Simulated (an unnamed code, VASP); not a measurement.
## Ga4SbAs: VASP beside the unnamed code

File INCAR:

```
SYSTEM = Ga4SbAs
PREC = Accurate
ENCUT = 600
EDIFF = 1E-6
ISMEAR = 0
SIGMA = 0.1
LREAL = .FALSE.
LASPH = .TRUE.
NELM = 100
ALGO = Normal
ISIF = 3
LWAVE = .FALSE.
LCHARG = .FALSE.
GGA = PE
IBRION = 2
NSW = 90
EDIFFG = -0.04
```

The input KPOINTS:

```
regular mesh
0
G
  4 4 4
  0 0 0
```

File POSCAR:

```
Ga4SbAs
1.0
    0.0000000000      4.1361162900      4.1361162900
    4.1361162900      0.0000000000      4.1361162900
    4.1361162900      4.1361162900      0.0000000000
Ga Sb As
4 1 1
Direct
    0.1107655600      0.1107655600      0.1107655600
    0.1107655600      0.1107655600      0.6677033100
    0.1107655600      0.6677033100      0.1107655600
    0.6677033100      0.1107655600      0.1107655600
    0.2500000000      0.2500000000      0.2500000000
    0.5000000000      0.5000000000      0.5000000000
```

Input for the unnamed code:

```yaml
crystal:
  lattice:
    - [0.0, 4.13611629, 4.13611629]
    - [4.13611629, 0.0, 4.13611629]
    - [4.13611629, 4.13611629, 0.0]
  atoms:
    - { symbol: Ga, position: [0.11076556, 0.11076556, 0.11076556] }
    - { symbol: Ga, position: [0.11076556, 0.11076556, 0.66770331] }
    - { symbol: Ga, position: [0.11076556, 0.66770331, 0.11076556] }
    - { symbol: Ga, position: [0.66770331, 0.11076556, 0.11076556] }
    - { symbol: Sb, position: [0.25, 0.25, 0.25] }
    - { symbol: As, position: [0.5, 0.5, 0.5] }
basis:
  ecutwfc: 420
kpoints:
  mp_grid: { grid: [4, 4, 4] }
hamiltonian:
  xc: pbe
scf:
  occupations: { method: gaussian, width: 0.1 }
  lower_state_search: "off"
output:
  forces: true
  stress: true
  eigenvalues: true
relax:
  adjacent_minimum: "off"
  f_tol: 0.04
  max_steps: 70
  cell: { stress_tol: 0.4 }
```

Alike in both runs: task relaxation of cell and atoms; functional PBE; k mesh 4 × 4 × 4; occupations gaussian, width 0.1 eV; no spin polarisation.

|  | VASP | unnamed code |
| --- | --- | --- |
| version | VASP 6.6.1 | unnamed code |
| potentials or method | VASP PAW PBE potentials, release 64 (Ga_d, Sb, As), cutoff 600 eV | scalar-relativistic, plane waves, PAW |
| valence electrons in the cell | 62 | 82 |

VASP gave:

| Item | Value |
| --- | --- |
| gap on the k mesh at the Fermi level, each at its own relaxed structure (eV) | none |
| relaxed volume (Å³/atom) | 36.96 |
| relaxed cell length with the largest relative difference (Å) | 6.794 |

What did the unnamed code give for the same quantities?

gap on the k mesh at the Fermi level, each at its own relaxed structure (eV): none; relaxed volume (Å³/atom): 36.93; relaxed cell length with the largest relative difference (Å): 6.792.

A gap of «none» marks a metal or a gap that the smearing closes. VASP's potentials hold 62 valence electrons a cell and the unnamed code's 82, so a difference there can come from the potentials and not from the codes.

Neither program's run includes spin-orbit coupling. Noted on VASP's run: the volume moved by over 15 %.

Cost of the runs:

|  | VASP | unnamed code |
| --- | --- | --- |
| wall time | not given | 30 s |
| run on | 1 core | 1 thread |
| processor | Intel Xeon 6975P-C (Granite Rapids) | AMD EPYC 9R45 (Zen 5) |
| launch command | `mpirun -np 1 vasp_std > vasp.out` | `dft run input.yaml --threads 1 --pin off --max-ram 2560MiB --backend cpu --events-out ev --progress --plain --runs-dir out` |

Each run was timed once on a host shared with other jobs, which can slow it. The unnamed code's time covers its whole relaxation, of 10 steps. The unnamed code was a development build. These times show the scale of the cost.
